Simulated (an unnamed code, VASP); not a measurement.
H3C2N in VASP and in the unnamed code

```
C N H
1.0
    14.02824    0.00000    0.00000
     0.00000   14.50000    0.00000
     0.00000    0.00000   15.00000
C N H
2 1 3
Cartesian
  5.9071 7.1272 7.3420
  7.3430 7.1299 7.3471
  8.5282 7.1040 7.3913
  5.5228 6.3716 6.6235
  5.5000 6.9183 8.3765
  5.5232 8.1284 7.0067
```

Alike in both runs: task relaxation of the atoms; functional PBE; k mesh 1 × 1 × 1; occupations gaussian, width 0.005 eV; no spin polarisation.

```csv
,VASP,unnamed code
version,VASP 6.6.1,unnamed code
potentials or method,"VASP PAW PBE potentials, release 64 (C, N, H)","scalar-relativistic, plane waves, PAW"
plane-wave cutoff (eV),520,420
valence electrons in the cell,16,16
```

|  | VASP | unnamed code | unnamed code less VASP |
| --- | --- | --- | --- |
| gap on the k mesh at the Fermi level, each at its own relaxed structure (eV) | 7.24 | 7.25 | +0.002 |

Noted on VASP's run: the standard files for N, O and F lose accuracy on very short bonds.

Time and hardware:

|  | VASP | unnamed code |
| --- | --- | --- |
| wall time | not given | 16 s |
| run on | 1 core | 4 threads |
| processor | virtual AMD Turin | Arm Neoverse V1 |
| launch command | `mpirun -np 1 vasp_gam > vasp.out` | `dft run input.yaml --threads 4 --pin off --max-ram 11264MiB --backend cpu --events-out ev --progress --plain --runs-dir out` |

Each time is that of a single run on a shared host, so it is rough. The unnamed code's time covers its whole relaxation, of 5 steps. The unnamed code was a development build. These times show the scale of the cost.
